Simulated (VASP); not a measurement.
# AgI (P6_3mc) in VASP: further runs

Aim: see how the results for AgI move with the level of theory and the settings. Levels: HSE06, HSE03, PBEsol+U. Tasks: band structure, single point.

Program: VASP 6.6.1. These are calculated values, not measurements. Logs are shortened: lines on timing, memory, paths and dates and some standing lists are left out, and cuts for length are marked.

## Step 1: The cell of the first run

Symmetry: P6_3mc, No. 186, hexagonal system. The conventional cell has a = 4.590 Å, b = 4.590 Å, c = 7.520 Å, α = 90.00°, β = 90.00°, γ = 120.00°. Within 3.7 Å of I (site symmetry 3m) lie 4 Ag at 2.78 to 2.82 Å. Ag (site symmetry 3m) has 4 I at 2.78 to 2.82 Å within 3.7 Å.

## Step 2: Band structure, HSE06

POSCAR reads:

```
AgI
1.0
    4.5900000000      0.0000000000      0.0000000000
   -2.2950000000      3.9750566034      0.0000000000
    0.0000000000      0.0000000000      7.5200000000
I Ag
2 2
Direct
    0.3333333333      0.6666666667      0.5000000000
    0.6666666667      0.3333333333      0.0000000000
    0.3333333333      0.6666666667      0.1300000000
    0.6666666667      0.3333333333      0.6300000000
```

INCAR.step1 reads:

```
PREC = Accurate
ENCUT = 520
EDIFF = 1E-5
ISMEAR = 0
SIGMA = 0.02
LREAL = False
LASPH = True
NELM = 80
ALGO = Normal
ISIF = 2
LWAVE = True
LCHARG = False
LMAXMIX = 4
NBANDS = 26
GGA = PE
KPAR = 4
```

INCAR.step2 reads:

```
PREC = Accurate
ENCUT = 520
EDIFF = 1E-6
ISMEAR = 0
SIGMA = 0.02
LREAL = False
LASPH = True
NELM = 80
ALGO = Normal
ISIF = 2
LWAVE = False
LCHARG = False
LMAXMIX = 4
GGA = PE
LHFCALC = True
HFSCREEN = 0.2
PRECFOCK = Fast
NBANDS = 26
ISTART = 1
KPAR = 4
```

KPOINTS reads:

```
Automatic mesh
0
Gamma
  6 6 4
```

KPOINTS_OPT reads:

```
path GMKGALHA,LM,KH
10
line-mode
reciprocal
 0.0000000000  0.0000000000  0.0000000000  G
 0.5000000000  0.0000000000  0.0000000000  M

 0.5000000000  0.0000000000  0.0000000000  M
 0.3333333333  0.3333333333  0.0000000000  K

 0.3333333333  0.3333333333  0.0000000000  K
 0.0000000000  0.0000000000  0.0000000000  G

 0.0000000000  0.0000000000  0.0000000000  G
 0.0000000000  0.0000000000  0.5000000000  A

 0.0000000000  0.0000000000  0.5000000000  A
 0.5000000000  0.0000000000  0.5000000000  L

 0.5000000000  0.0000000000  0.5000000000  L
 0.3333333333  0.3333333333  0.5000000000  H

 0.3333333333  0.3333333333  0.5000000000  H
 0.0000000000  0.0000000000  0.5000000000  A

 0.5000000000  0.0000000000  0.5000000000  L
 0.5000000000  0.0000000000  0.0000000000  M

 0.3333333333  0.3333333333  0.0000000000  K
 0.3333333333  0.3333333333  0.5000000000  H
```

Potentials or basis: VASP PAW PBE potentials, release 64 (I, Ag).

The run is started by

```bash
$ cat potpaw_PBE.64/I/POTCAR potpaw_PBE.64/Ag/POTCAR > POTCAR
$ cp INCAR.step1 INCAR
$ mpirun -np 4 vasp_std > vasp.out
$ cp INCAR.step2 INCAR
$ mpirun -np 4 vasp_std > vasp.out
```

OUTCAR:

```text
PREC = Accurate
   ENCUT = 520
   EDIFF = 1E-6
   ISMEAR = 0
   LREAL = False
   LASPH = True
   NELM = 80
   ISIF = 2
   GGA = PE
   LHFCALC = True
   HFSCREEN = 0.2
   PRECFOCK = Fast
   ISTART = 1

 ion  position               nearest neighbor table
   1  0.333  0.667  0.500-   3 2.78   4 2.82   4 2.82   4 2.82
   2  0.667  0.333  0.000-   4 2.78   3 2.82   3 2.82   3 2.82
   3  0.333  0.667  0.130-   1 2.78   2 2.82   2 2.82   2 2.82
   4  0.667  0.333  0.630-   2 2.78   1 2.82   1 2.82   1 2.82

  LATTYP: Found a hexagonal cell.
 ALAT       =     4.5900000000
 C/A-ratio  =     1.6383442266

  Lattice vectors:

 A1 = (   4.5900000000,   0.0000000000,   0.0000000000)
 A2 = (  -2.2950000000,   3.9750566034,   0.0000000000)
 A3 = (   0.0000000000,   0.0000000000,   7.5200000000)

Analysis of symmetry for initial positions (statically):
=====================================================================
 Subroutine PRICEL returns:
 Original cell was already a primitive cell.

 Routine SETGRP: Setting up the symmetry group for a
 hexagonal supercell.

 Subroutine GETGRP returns: Found 12 space group operations
 (whereof  6 operations were pure point group operations)
 out of a pool of 24 trial point group operations.

The static configuration has the point symmetry C_3v.
 The point group associated with its full space group is C_6v.

Analysis of symmetry for dynamics (positions and initial velocities):
=====================================================================
 Subroutine PRICEL returns:
 Original cell was already a primitive cell.

 Routine SETGRP: Setting up the symmetry group for a
 hexagonal supercell.

 Subroutine GETGRP returns: Found 12 space group operations
 (whereof  6 operations were pure point group operations)
 out of a pool of 24 trial point group operations.

The dynamic configuration has the point symmetry C_3v.
 The point group associated with its full space group is C_6v.

 Subroutine INISYM returns: Found 12 space group operations
 (whereof  6 operations are pure point group operations),
 and found     1 'primitive' translations

----------------------------------------------------------------------------------------

                                     Primitive cell

  volume of cell :     137.2062

  direct lattice vectors                    reciprocal lattice vectors
     4.590000000  0.000000000  0.000000000     0.217864924  0.125784372  0.000000000
    -2.295000000  3.975056603  0.000000000     0.000000000  0.251568745  0.000000000
     0.000000000  0.000000000  7.520000000     0.000000000  0.000000000  0.132978723

  length of vectors
     4.590000000  4.590000000  7.520000000     0.251568745  0.251568745  0.132978723

  position of ions in fractional coordinates (direct lattice)
     0.333333333  0.666666667  0.500000000
     0.666666667  0.333333333  0.000000000
     0.333333333  0.666666667  0.130000000
     0.666666667  0.333333333  0.630000000

  ion indices of the primitive-cell ions
   primitive index   ion index
                 1           1
                 2           2
                 3           3
                 4           4

----------------------------------------------------------------------------------------

 KPOINTS: Automatic mesh

Automatic generation of k-mesh.
 Grid dimensions read from file:
 generate k-points for:    6    6    4

 Generating k-lattice:

  Cartesian coordinates                     Fractional coordinates (reciprocal lattice)
     0.036310821  0.020964062  0.000000000     0.166666667  0.000000000  0.000000000
     0.000000000  0.041928124  0.000000000     0.000000000  0.166666667  0.000000000
     0.000000000  0.000000000  0.033244681     0.000000000  0.000000000  0.250000000

  Length of vectors
     0.041928124  0.041928124  0.033244681

  Shift w.r.t. Gamma in fractional coordinates (k-lattice)
     0.000000000  0.000000000  0.000000000

 Subroutine IBZKPT returns following result:
 ===========================================

 Found     21 irreducible k-points:

[... 38 lines left out ...]
   LRPA    =     F    only Hartree local field effects (RPA)
 non-spin polarized calculation
 Gauss-broadening in eV      SIGMA  =   0.02
  energy-cutoff  :      520.00
  volume of cell :      137.21
 maximum number of plane-waves:      3730
 NGX is ok and might be reduce to    36
  NGX = 20; NGY = 20; NGZ = 32

 number of electron      36.0000011 magnetization

 Free energy of the ion-electron system (eV)
  ---------------------------------------------------
  ext. energy  EPLUGINS =         0.00000000
  ---------------------------------------------------
  free energy    TOTEN  =       -11.47116504 eV

  energy without entropy =      -11.47116504  energy(sigma->0) =      -11.47116504

 E-fermi :   2.4949     XC(G=0):  -6.9985

 val. band max:        2.3477880665   @ k =   0.0000   0.0000   0.0000
 cond. band min:       4.8752220410   @ k =   0.0000   0.0000   0.0000
 fundamental gap:      2.5274339746
 Fermi energy:         2.4949247058

 k-point     1 :       0.0000    0.0000    0.0000
  band No.  band energies     occupation
      1     -11.3475      2.00000
      2     -11.0178      2.00000
      3      -2.4808      2.00000
      4      -2.4082      2.00000
      5      -2.4082      2.00000
      6      -2.2304      2.00000
[... 18 lines left out ...]
     25      10.2741      0.00000
     26      10.9332      0.00000

 k-point     2 :       0.1667   -0.0000    0.0000
  band No.  band energies     occupation
      1     -11.2777      2.00000
      2     -10.9843      2.00000
      3      -2.4352      2.00000
      4      -2.4150      2.00000
      5      -2.3658      2.00000
      6      -2.2142      2.00000
[... 18 lines left out ...]
     25      10.4568      0.00000
     26      10.8328      0.00000

 k-point     3 :       0.3333    0.0000    0.0000
  band No.  band energies     occupation
      1     -11.1215      2.00000
      2     -10.9272      2.00000
      3      -2.4252      2.00000
      4      -2.3193      2.00000
      5      -2.2903      2.00000
      6      -2.0815      2.00000
[... 485 lines left out ...]
 k-point    20 :       0.3333    0.1667    0.5000
  band No.  band energies     occupation
      1     -10.9677      2.00000
      2     -10.9677      2.00000
      3      -2.3659      2.00000
      4      -2.3659      2.00000
      5      -2.1384      2.00000
      6      -2.1384      2.00000
[... 18 lines left out ...]
     25      11.1083      0.00000
     26      11.1083      0.00000

 k-point    21 :       0.3333    0.3333    0.5000
  band No.  band energies     occupation
      1     -10.9396      2.00000
      2     -10.9396      2.00000
      3      -2.2730      2.00000
      4      -2.2730      2.00000
      5      -2.1921      2.00000
      6      -2.1921      2.00000
[... 18 lines left out ...]
     25      11.6758      0.00000
     26      11.6758      0.00000

------------------------ aborting loop because EDIFF is reached ----------------------------------------

  FORCE on cell =-STRESS in cart. coord.  units (eV):
  Direction    XX          YY          ZZ          XY          YZ          ZX
  --------------------------------------------------------------------------------------
  -------------------------------------------------------------------------------------
  Total        1.1737276      1.1737276      1.6823783      0.0000000      0.0000000     -0.0000000
  in kB       13.7057894     13.7057894     19.6453782      0.0000000      0.0000000     -0.0000000
  external PRESSURE =      15.6856523 kB  Pullay stress =       0.0000000 kB

 VOLUME and BASIS-vectors are now :
 -----------------------------------------------------------------------------
  energy-cutoff  :      520.00
  volume of cell :      137.21
      direct lattice vectors                 reciprocal lattice vectors
     4.590000000  0.000000000  0.000000000     0.217864924  0.125784372  0.000000000
    -2.295000000  3.975056603  0.000000000     0.000000000  0.251568745  0.000000000
     0.000000000  0.000000000  7.520000000     0.000000000  0.000000000  0.132978723

 POSITION                                       TOTAL-FORCE (eV/Angst)
 -----------------------------------------------------------------------------------
     -0.00000      2.65004      3.76000        -0.000000      0.000000      0.081483
      2.29500      1.32502      0.00000         0.000000      0.000000      0.081483
     -0.00000      2.65004      0.97760        -0.000000     -0.000000     -0.081483
      2.29500      1.32502      4.73760         0.000000      0.000000     -0.081483
 -----------------------------------------------------------------------------------
    total drift:                               -0.000000      0.000012      0.000234

  FREE ENERGIE OF THE ION-ELECTRON SYSTEM (eV)
  ---------------------------------------------------
  free  energy   TOTEN  =       -11.4711650417 eV

  energy  without entropy=      -11.4711650417  energy(sigma->0) =      -11.47116504
```

Wall time 2.1 h (4 MPI ranks of AMD EPYC 9R14 (Zen 4), shared host); peak memory 0.63 GiB.

Results:

| Property | Result |
| --- | --- |
| Free energy | -11.4712 eV |
| Pressure | 1.6 GPa |
| Largest force | 0.081 eV/Å |
| Band gap on the k mesh | 2.53 eV |
| Band gap along the path | 2.53 eV |

Forces in eV/Å, atoms in the order of the input:
```
I    0.000  0.000  0.081
I    0.000  0.000  0.081
Ag   0.000  0.000 -0.081
Ag   0.000  0.000 -0.081
```

Levels at the corners of the path, in eV from the valence-band top:
```
point  band 14  band 15  band 16  band 17  band 18  band 19  band 20  band 21  band 22  band 23
    Γ    -0.80    -0.80    -0.03     0.00     0.00     2.53     3.88     6.97     6.97     7.10
    M    -2.89    -2.41    -1.93    -1.12    -0.72     4.55     4.75     5.84     7.17     7.36
    M    -2.89    -2.41    -1.93    -1.12    -0.72     4.55     4.75     5.84     7.17     7.36
    K    -3.06    -2.85    -1.67    -1.67    -1.37     5.33     5.86     5.86     7.86     7.97
    K    -3.06    -2.85    -1.67    -1.67    -1.37     5.33     5.86     5.86     7.86     7.97
    Γ    -0.80    -0.80    -0.03     0.00     0.00     2.53     3.88     6.97     6.97     7.10
    Γ    -0.80    -0.80    -0.03     0.00     0.00     2.53     3.88     6.97     6.97     7.10
    A    -1.86    -0.41    -0.41    -0.41    -0.41     3.87     3.87     6.84     6.84     7.28
    A    -1.86    -0.41    -0.41    -0.41    -0.41     3.87     3.87     6.84     6.84     7.28
    L    -3.25    -1.32    -1.32    -1.32    -1.32     4.39     4.39     6.05     6.05     8.59
    L    -3.25    -1.32    -1.32    -1.32    -1.32     4.39     4.39     6.05     6.05     8.59
    H    -3.27    -2.09    -2.09    -1.21    -1.21     5.16     5.16     6.72     6.72     7.21
    H    -3.27    -2.09    -2.09    -1.21    -1.21     5.16     5.16     6.72     6.72     7.21
    A    -1.86    -0.41    -0.41    -0.41    -0.41     3.87     3.87     6.84     6.84     7.28
    L    -3.25    -1.32    -1.32    -1.32    -1.32     4.39     4.39     6.05     6.05     8.59
    M    -2.89    -2.41    -1.93    -1.12    -0.72     4.55     4.75     5.84     7.17     7.36
    K    -3.06    -2.85    -1.67    -1.67    -1.37     5.33     5.86     5.86     7.86     7.97
    H    -3.27    -2.09    -2.09    -1.21    -1.21     5.16     5.16     6.72     6.72     7.21
```

Caveat: the PAW data sets were made with another functional, which shifts forces and pressure a little; spin-orbit coupling is left out, which moves the levels of the heavy elements.

## Step 3: Band structure, HSE03

POSCAR is that of step 2.

INCAR.step1 is that of step 2.

INCAR.step2, as its differences from that of step 2:

```diff
@@ -15,3 +15,3 @@
 LHFCALC = True
-HFSCREEN = 0.2
+HFSCREEN = 0.3
 PRECFOCK = Fast
```

KPOINTS is that of step 2.

KPOINTS_OPT is that of step 2.

Potentials or basis: VASP PAW PBE potentials, release 64 (I, Ag).

The run is started by

```bash
$ cat potpaw_PBE.64/I/POTCAR potpaw_PBE.64/Ag/POTCAR > POTCAR
$ cp INCAR.step1 INCAR
$ mpirun -np 4 vasp_std > vasp.out
$ cp INCAR.step2 INCAR
$ mpirun -np 4 vasp_std > vasp.out
```

Run time: 1.9 h. Hardware: 4 MPI ranks of AMD EPYC 9R14 (Zen 4), shared host; peak memory 0.63 GiB.

It converged, with:

| Property | Result |
| --- | --- |
| Free energy | -11.0603 eV |
| Pressure | 1.6 GPa |
| Largest force | 0.082 eV/Å |
| Band gap on the k mesh | 2.31 eV |
| Band gap along the path | 2.31 eV |

Forces in eV/Å, atoms in the order of the input:
```
I    0.000  0.000  0.082
I    0.000  0.000  0.082
Ag   0.000  0.000 -0.082
Ag   0.000  0.000 -0.082
```

Stress tensor (GPa, compression positive):
```
1.43 0.00 0.00
0.00 1.43 0.00
0.00 0.00 2.03
```

Levels at the corners of the path, in eV from the valence-band top:
```
point  band 15  band 16  band 17  band 18  band 19  band 20  band 21  band 22
    Γ    -0.79    -0.03     0.00     0.00     2.31     3.65     6.73     6.73
    M    -2.38    -1.90    -1.11    -0.71     4.31     4.52     5.61     6.92
    M    -2.38    -1.90    -1.11    -0.71     4.31     4.52     5.61     6.92
    K    -2.81    -1.64    -1.64    -1.35     5.11     5.60     5.60     7.62
    K    -2.81    -1.64    -1.64    -1.35     5.11     5.60     5.60     7.62
    Γ    -0.79    -0.03     0.00     0.00     2.31     3.65     6.73     6.73
    Γ    -0.79    -0.03     0.00     0.00     2.31     3.65     6.73     6.73
    A    -0.40    -0.40    -0.40    -0.40     3.64     3.64     6.59     6.59
    A    -0.40    -0.40    -0.40    -0.40     3.64     3.64     6.59     6.59
    L    -1.30    -1.30    -1.30    -1.30     4.16     4.16     5.81     5.81
    L    -1.30    -1.30    -1.30    -1.30     4.16     4.16     5.81     5.81
    H    -2.06    -2.06    -1.19    -1.19     4.92     4.92     6.48     6.48
    H    -2.06    -2.06    -1.19    -1.19     4.92     4.92     6.48     6.48
    A    -0.40    -0.40    -0.40    -0.40     3.64     3.64     6.59     6.59
    L    -1.30    -1.30    -1.30    -1.30     4.16     4.16     5.81     5.81
    M    -2.38    -1.90    -1.11    -0.71     4.31     4.52     5.61     6.92
    K    -2.81    -1.64    -1.64    -1.35     5.11     5.60     5.60     7.62
    H    -2.06    -2.06    -1.19    -1.19     4.92     4.92     6.48     6.48
```

Caveat: the PAW data sets were made with another functional, which shifts forces and pressure a little; spin-orbit coupling is left out, which moves the levels of the heavy elements.

## Step 4: Single point, PBEsol+U

POSCAR is that of step 3.

INCAR.step1 reads:

```
SYSTEM = AgI
ALGO     = Normal         ! electronic algorithm
EDIFF    = 1E-6           ! SCF threshold, eV
ENCUT    = 400            ! plane-wave cutoff, eV
GGA      = PS             ! functional
GGA_COMPAT= .False.      
ISIF     = 2              ! what is computed and relaxed
ISMEAR   = -1             ! smearing method
LASPH    = .True.         ! aspherical terms in the spheres
LCHARG   = .True.         ! write CHGCAR
LDAU     = .True.         ! DFT+U
LDAUJ    = 0 0          
LDAUL    = -1 2           ! shell
LDAUPRINT= 1            
LDAUTYPE = 2            
LDAUU    = 0 2            ! U, eV
LMAXMIX  = 4              ! l up to which the mixer works
LORBIT   = 11             ! projections on sites
LREAL    = .False.        ! projectors in reciprocal space
LWAVE    = .False.        ! write WAVECAR
NBANDS   = 26             ! bands
NEDOS    = 2001           ! points of the DOS
NELM     = 200            ! most SCF steps
PREC     = Accurate       ! precision mode
SIGMA    = 0.05           ! smearing width, eV
```

KPOINTS.step1 reads:

```
k-points
0
Gamma
  7 7 4
  0 0 0
```

INCAR.step2 reads:

```
SYSTEM = AgI
ALGO     = Normal         ! electronic algorithm
EDIFF    = 1E-6           ! SCF threshold, eV
ENCUT    = 400            ! plane-wave cutoff, eV
GGA      = PS             ! functional
GGA_COMPAT= .False.      
ICHARG   = 11             ! starting density
ISIF     = 2              ! what is computed and relaxed
ISMEAR   = -5             ! smearing method
LASPH    = .True.         ! aspherical terms in the spheres
LCHARG   = .False.        ! write CHGCAR
LDAU     = .True.         ! DFT+U
LDAUJ    = 0 0          
LDAUL    = -1 2           ! shell
LDAUPRINT= 1            
LDAUTYPE = 2            
LDAUU    = 0 2            ! U, eV
LMAXMIX  = 4              ! l up to which the mixer works
LORBIT   = 11             ! projections on sites
LREAL    = .False.        ! projectors in reciprocal space
LWAVE    = .False.        ! write WAVECAR
NEDOS    = 2001           ! points of the DOS
NELM     = 200            ! most SCF steps
PREC     = Accurate       ! precision mode
SIGMA    = 0.05           ! smearing width, eV
```

KPOINTS.step2 reads:

```
k-points
0
Gamma
  11 11 6
  0 0 0
```

The run is started by

```bash
$ cat potpaw_PBE.64/I/POTCAR potpaw_PBE.64/Ag/POTCAR > POTCAR
$ cp INCAR.step1 INCAR
$ cp KPOINTS.step1 KPOINTS
$ mpirun -np 1 vasp_std > vasp.out
$ cp INCAR.step2 INCAR
$ cp KPOINTS.step2 KPOINTS
$ mpirun -np 1 vasp_std > vasp.out
```

Run time: 61 s. Hardware: 1 thread of Intel Xeon 6975P-C (Granite Rapids), shared host; peak memory 0.27 GiB.

It converged, with:

| Quantity | Value |
| --- | --- |
| Valence electrons inside the program's atomic spheres | I 4.28; Ag 9.89 |

Levels at points of the mesh, in eV from the valence-band top:
```tsv
k point	band 16	band 17	band 18	band 19	band 20	band 21
(0.00, 0.00, 0.00)	-0.03	0.00	0.00	1.49	2.83	5.94
(0.00, 0.00, 0.50)	-0.37	-0.37	-0.37	2.83	2.83	5.78
```

Eigenvalues of the final occupation matrices:
```csv
site,spin,trace,eigenvalues
site 3 d,1,4.70,0.94 0.94 0.94 0.94 0.94
site 3 d,2,4.70,0.94 0.94 0.94 0.94 0.94
site 4 d,1,4.70,0.94 0.94 0.94 0.94 0.94
site 4 d,2,4.70,0.94 0.94 0.94 0.94 0.94
```

Caveat: the PAW data sets were made with another functional, which shifts forces and pressure a little; spin-orbit coupling is left out, which moves the levels of the heavy elements.

## Step 5: Overview

| task | level | U | k mesh | cutoff (eV) | smearing | grid for exact exchange (PRECFOCK) | share of exact exchange | screening parameter | dipole correction | k mesh for the DOS | gap on the mesh (eV) | pressure (GPa) | largest force (eV/Å) |
| --- | --- | --- | --- | --- | --- | --- | --- | --- | --- | --- | --- | --- | --- |
| band structure | HSE06 | - | 6 × 6 × 4 | 520 | gaussian 0.02 eV | Fast | 0.25 | 0.2 1/Å | - | - | 2.53 | 1.6 | 0.08 |
| band structure | HSE03 | - | 6 × 6 × 4 | 520 | gaussian 0.02 eV | Fast | 0.25 | 0.3 1/Å | - | - | 2.31 | 1.6 | 0.08 |
| single point | PBEsol+U | Ag d U = 2.0 eV | 7 × 7 × 4 | 400 | fermi-dirac 0.05 eV | - | - | - | no | 11 × 11 × 6 | - | - | - |

Alike in all rows: potentials or basis VASP PAW PBE potentials, release 64 (I, Ag); no spin polarisation; cell as given.

Caveats: the PAW data sets were made with another functional, which shifts forces and pressure a little; spin-orbit coupling is left out, which moves the levels of the heavy elements.

Total energies depend on the potentials used, so only differences within one code and one set of settings carry meaning.
